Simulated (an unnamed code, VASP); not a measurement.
## One calculation of InSe, two programs

```xyz
4
Lattice="2.0000 1.1547 8.4400 -2.0000 1.1547 8.4400 0.0000 -2.3094 8.4400" Properties=species:S:1:pos:R:3 pbc="T T T"
In    0.0000    0.0000   22.4994
In    0.0000    0.0000    0.0000
Se    0.0000    0.0000    4.3525
Se    0.0000    0.0000    9.7102
```

Alike in both runs: task single point; functional PBE; k mesh 8 × 8 × 8; occupations gaussian, width 0.023 eV; no spin polarisation.

|  | VASP | unnamed code |
| --- | --- | --- |
| version | VASP 6.6.1 | unnamed code |
| potentials or method | VASP PAW PBE potentials, release 64 (In_d, Se) | unnamed-code PAW |
| plane-wave cutoff (eV) | 520 | 420 |
| valence electrons in the cell | 38 | 58 |

```tsv
	VASP	unnamed code	unnamed code less VASP
gap on the k mesh at the Fermi level (eV)	0.43	0.44	+0.013
least direct gap on the mesh (eV)	0.43	0.44	+0.013
pressure (GPa)	2.8	2.7	-0.04
traceless stress, the component that is largest in VASP (GPa)	-0.80	-0.80	+0.004
rms of the force components (eV/Å)	0.187	0.178	-0.0089
```

Atom by atom the forces differ by 0.009 eV/Å (rms over components). VASP's potentials hold 38 valence electrons a cell and the unnamed code's 58, so a difference there can come from the potentials and not from the codes.

How long it took:

|  | VASP | unnamed code |
| --- | --- | --- |
| wall time | not given | 23 s |
| run on | 1 core | 2 threads |
| processor | Intel Xeon 6975P-C (Granite Rapids) | Intel Xeon at 2.5 GHz (Skylake/Cascade Lake) |
| launch command | `mpirun -np 1 vasp_std > vasp.out` | `dft run input.yaml --threads 2 --pin off --max-ram 5632MiB --backend cpu --events-out ev --progress --plain --runs-dir out` |

Each time is that of a single run on a host shared with other jobs, which can slow it. A time includes anything else that the run computed. The unnamed code was a development build. These times show the scale of the cost.
